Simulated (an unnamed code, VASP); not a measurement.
## AsSe4: VASP beside the unnamed code

```xyz
5
Lattice="5.3066 0.0000 0.0000 0.0000 5.3066 0.0000 0.0000 0.0000 5.3066" Properties=species:S:1:pos:R:3 pbc="T T T"
As    0.0000    0.0000    0.0000
Se    1.3266    1.3266    1.3266
Se    3.9799    3.9799    1.3266
Se    1.3266    3.9799    3.9799
Se    3.9799    1.3266    3.9799
```

Change from the starting cell: species swapped into the SnI4 type (P-43m, No. 215).

Alike in both runs: task relaxation of cell and atoms; functional PBE; k mesh 8 × 8 × 8; occupations gaussian, width 0.1 eV; no spin polarisation.

|  | VASP | unnamed code |
| --- | --- | --- |
| version | VASP 6.6.1 | unnamed code |
| potentials or method | VASP PAW PBE potentials, release 64 (As, Se), cutoff 600 eV | scalar-relativistic, plane waves, PAW |
| valence electrons in the cell | 29 | 79 |

|  | VASP | unnamed code | unnamed code less VASP |
| --- | --- | --- | --- |
| gap on the k mesh at the Fermi level, each at its own relaxed structure (eV) | none | none | - |
| relaxed volume (Å³/atom) | 24.18 | 24.18 | +0.006 |
| relaxed cell length with the largest relative difference (Å) | 4.945 | 4.945 | +0.0004 |

A gap of «none» marks a metal or a gap that the smearing closes. VASP's potentials hold 29 valence electrons a cell and the unnamed code's 79, so a difference there can come from the potentials and not from the codes.

Noted on VASP's run: the volume moved by over 15 %.

Time and hardware:

|  | VASP | unnamed code |
| --- | --- | --- |
| wall time | not given | 5.2 min |
| run on | 1 core | 1 thread |
| processor | AMD EPYC 9R45 (Zen 5) | Intel Xeon at 2.5 GHz (Skylake/Cascade Lake) |
| launch command | `mpirun -np 1 vasp_std > vasp.out` | `dft run input.yaml --threads 1 --pin off --max-ram 2560MiB --backend cpu --events-out ev --progress --plain --runs-dir out` |

Each time is that of a single run on a host shared with other jobs, which can slow it. The unnamed code's time covers its whole relaxation, of 8 steps. The unnamed code was a development build. These times show the scale of the cost.
